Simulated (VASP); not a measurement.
A run of VASP 6.6.1 is set up as follows.

Contents of INCAR:

```
SYSTEM = WF
PREC = Accurate
ENCUT = 520
EDIFF = 1E-6
ISMEAR = -1
SIGMA = 0.05
LREAL = .FALSE.
LASPH = .TRUE.
NELM = 60
ALGO = Normal
ISIF = 2
LWAVE = .FALSE.
LCHARG = .TRUE.
GGA = PE
IVDW = 13
LELF = .TRUE.
LVHAR = .TRUE.
NBANDS = 18
```

File KPOINTS:

```
Automatic mesh
0
G
  11 11 11
  0 0 0
```

POSCAR

```
WF
1.0
    1.3602383491      0.7853354894      4.6002724954
   -1.3602383491      0.7853354894      4.6002724954
    0.0000000000     -1.5706664417      4.6002732700
W F
1 1
Direct
    0.8070514417      0.8070514417      0.8070514417
    0.9441885583      0.9441885583      0.9441885583
```

Potentials or basis: VASP PAW PBE potentials, release 64 (W_sv, F).

Command:

```sh
$ cat potpaw_PBE.64/W_sv/POTCAR potpaw_PBE.64/F/POTCAR > POTCAR
$ mpirun -np 1 vasp_std > vasp.out
```

Question: What does it give for the band gap on the k mesh?

Answer: Zero (an odd number of electrons rules out a gap without spin polarisation).

Question: Predict the largest force.

Answer: 0.351 eV/Å.

Question: What does it give for the dispersion energy per atom?

Answer: -0.289 eV.

Question: What does it give for the pressure?

Answer: 1.1 GPa.

Forces on the atoms (eV/Å):
```
W    0.000  0.000 -0.351
F    0.000  0.000  0.351
```

Caveat: spin-orbit coupling is left out, which moves the levels of the heavy elements; an odd number of electrons without spin polarisation forces a metal; a magnetic or distorted state may lie lower.

Time and hardware: the PBE+D4 single point behind this (2 atoms in its input) needed 2.3 min on one MPI rank of Intel Xeon 6975P-C (Granite Rapids). The host was shared, so the time is rough.
